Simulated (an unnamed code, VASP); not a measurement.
**One calculation of GaN, two programs**

```
Ga N
1.0
     3.20657    0.00000    0.00000
    -1.60329    2.77697    0.00000
     0.00000    0.00000   17.50000
Ga N
2 2
Direct
  0.33333 0.66667 0.25714
  0.50000 0.33333 0.49143
  0.66667 0.33333 0.25714
  0.83333 0.00000 0.49143
```

Alike in both runs: task single point; functional PBE; dispersion D3(BJ); k mesh 9 × 9 × 1; occupations gaussian, width 0.05 eV; no spin polarisation.

|  | VASP | unnamed code |
| --- | --- | --- |
| version | VASP 6.6.1 | unnamed code |
| potentials or method | VASP PAW PBE potentials, release 64 (Ga_d, N) | scalar-relativistic, plane waves, PAW |
| plane-wave cutoff (eV) | 520 | 420 |
| valence electrons in the cell | 36 | 36 |

The unnamed code gave:

```
gap on the k mesh at the Fermi level (eV) : 1.85
least direct gap on the mesh (eV)         : 2.15
rms of the force components (eV/Å)        : 0.036
```

Q: What did VASP give for the same quantities?

A: gap on the k mesh at the Fermi level (eV): 1.85; least direct gap on the mesh (eV): 2.16; rms of the force components (eV/Å): 0.035.

Time and hardware:

|  | VASP | unnamed code |
| --- | --- | --- |
| wall time | not given | 18 s |
| run on | 1 core | 1 thread |
| processor | Intel Xeon 8259CL | Arm Neoverse V1 |
| launch command | `mpirun -np 1 vasp_std > vasp.out` | `dft run input.yaml --threads 1 --pin off --max-ram 3072MiB --backend cpu --events-out ev --progress --plain --runs-dir out` |

Each time is that of a single run on a shared host, so it is rough. A time includes anything else that the run computed. The unnamed code was a development build. These times show the scale of the cost.
